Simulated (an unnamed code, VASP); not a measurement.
# GeN: VASP beside the unnamed code

```
Ge N
1.0
     2.98743    0.00000    0.00000
    -1.49371    2.58719    0.00000
     0.00000    0.00000    5.51517
Ge N
2 2
Direct
  0.66667 0.33333 0.75000
  0.33333 0.66667 0.25000
  0.00000 0.00000 0.00000
  0.00000 0.00000 0.50000
```

Alike in both runs: functional PBEsol; k mesh 18 × 18 × 8; occupations gaussian, width 0.1 eV; no spin polarisation.

The unnamed code relaxed the structure, and its values are those at the end. VASP's run is a single point on that final structure, the one shown.

```csv
,VASP,unnamed code
version,VASP 6.6.1,unnamed code
potentials or method,"VASP PAW PBE potentials, release 64 (Ge_d, N), cutoff 520 eV","scalar-relativistic, plane waves, PAW"
valence electrons in the cell,38,38
```

The unnamed code gave:

| Property | Result |
| --- | --- |
| gap on the k mesh at the Fermi level (eV) | none |
| pressure (GPa) | 0.0 |

Problem. Estimate VASP's values.

Solution. gap on the k mesh at the Fermi level (eV): none; pressure (GPa): 0.2.

VASP's potentials were made for PBE, not for PBEsol. A gap of «none» marks a metal or a gap that the smearing closes. With one functional, cell and mesh, what is left measures potentials, basis and numerics.

Time and hardware:

|  | VASP | unnamed code |
| --- | --- | --- |
| wall time | not given | 53 s |
| run on | 1 core | 1 thread |
| processor | Intel Xeon 6975P-C | AMD EPYC 7R43 (Zen 3) |
| launch command | `mpirun -np 1 vasp_std > vasp.out` | `dft run input.yaml --threads 1 --pin off --max-ram 2560MiB --backend cpu --events-out ev --progress --plain --runs-dir out` |

Each run was timed once on a shared host, so it is rough. The unnamed code's time covers its whole relaxation, of 4 steps. The unnamed code was a development build. These times show the scale of the cost.
